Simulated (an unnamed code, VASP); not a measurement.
# Two plane-wave programs on Au

The input INCAR:

```
PREC = Accurate
ENCUT = 600
EDIFF = 1E-6
ISMEAR = 0
SIGMA = 0.1
LREAL = F
LASPH = T
NELM = 100
ALGO = Normal
ISIF = 3
LWAVE = F
LCHARG = F
GGA = PE
IBRION = 2
NSW = 90
EDIFFG = -0.04
```

File KPOINTS:

```
Automatic mesh
0
Gamma
  3 3 3
```

File POSCAR:

```
Au
1.0
    3.3977989482      1.9617201374      5.7946136720
   -3.3977989482      1.9617201374      5.7946136720
    0.0000000000     -3.9234402747      5.7946136720
Au
12
Direct
    0.0101900000      0.6536100000      0.0101900000
    0.0101900000      0.0101900000      0.6536100000
    0.6536100000      0.0101900000      0.0101900000
    0.9898100000      0.3463900000      0.9898100000
    0.3463900000      0.9898100000      0.9898100000
    0.9898100000      0.9898100000      0.3463900000
    0.2211800000      0.6306000000      0.2211800000
    0.2211800000      0.2211800000      0.6306000000
    0.6306000000      0.2211800000      0.2211800000
    0.7788200000      0.3694000000      0.7788200000
    0.3694000000      0.7788200000      0.7788200000
    0.7788200000      0.7788200000      0.3694000000
```

Input for the unnamed code:

```yaml
crystal:
  lattice:
    - [3.3977989482, 1.9617201374, 5.794613672]
    - [-3.3977989482, 1.9617201374, 5.794613672]
    - [0.0, -3.9234402747, 5.794613672]
  atoms:
    - { symbol: Au, position: [0.01019, 0.65361, 0.01019] }
    - { symbol: Au, position: [0.01019, 0.01019, 0.65361] }
    - { symbol: Au, position: [0.65361, 0.01019, 0.01019] }
    - { symbol: Au, position: [0.98981, 0.34639, 0.98981] }
    - { symbol: Au, position: [0.34639, 0.98981, 0.98981] }
    - { symbol: Au, position: [0.98981, 0.98981, 0.34639] }
    - { symbol: Au, position: [0.22118, 0.6306, 0.22118] }
    - { symbol: Au, position: [0.22118, 0.22118, 0.6306] }
    - { symbol: Au, position: [0.6306, 0.22118, 0.22118] }
    - { symbol: Au, position: [0.77882, 0.3694, 0.77882] }
    - { symbol: Au, position: [0.3694, 0.77882, 0.77882] }
    - { symbol: Au, position: [0.77882, 0.77882, 0.3694] }
basis:
  ecutwfc: 420
kpoints:
  mp_grid: { grid: [3, 3, 3] }
hamiltonian:
  xc: pbe
scf:
  occupations: { method: gaussian, width: 0.1 }
  lower_state_search: "off"
output:
  forces: true
  stress: true
  eigenvalues: true
relax:
  adjacent_minimum: "off"
  f_tol: 0.04
  max_steps: 70
  cell: { stress_tol: 0.4 }
```

Alike in both runs: task relaxation of cell and atoms; functional PBE; k mesh 3 × 3 × 3; occupations gaussian, width 0.1 eV; no spin polarisation.

|  | VASP | unnamed code |
| --- | --- | --- |
| version | VASP 6.6.1 | unnamed code |
| potentials or method | VASP PAW PBE potentials, release 64 (Au), cutoff 600 eV | scalar-relativistic, plane waves, PAW |
| valence electrons in the cell | 132 | 228 |

```csv
,VASP,unnamed code,unnamed code less VASP
"gap on the k mesh at the Fermi level, each at its own relaxed structure (eV)",none,none,-
relaxed volume (Å³/atom),25.70,25.75,+0.058
relaxed cell length with the largest relative difference (Å),7.774,7.766,-0.0088
```

A gap of «none» marks a metal or a gap that the smearing closes. VASP's potentials hold 132 valence electrons a cell and the unnamed code's 228, so a difference there can come from the potentials and not from the codes.

The k mesh is coarse, so the values compare programs but aren't converged. Neither program's run includes spin-orbit coupling. Noted on VASP's run: the volume moved by over 15 %.
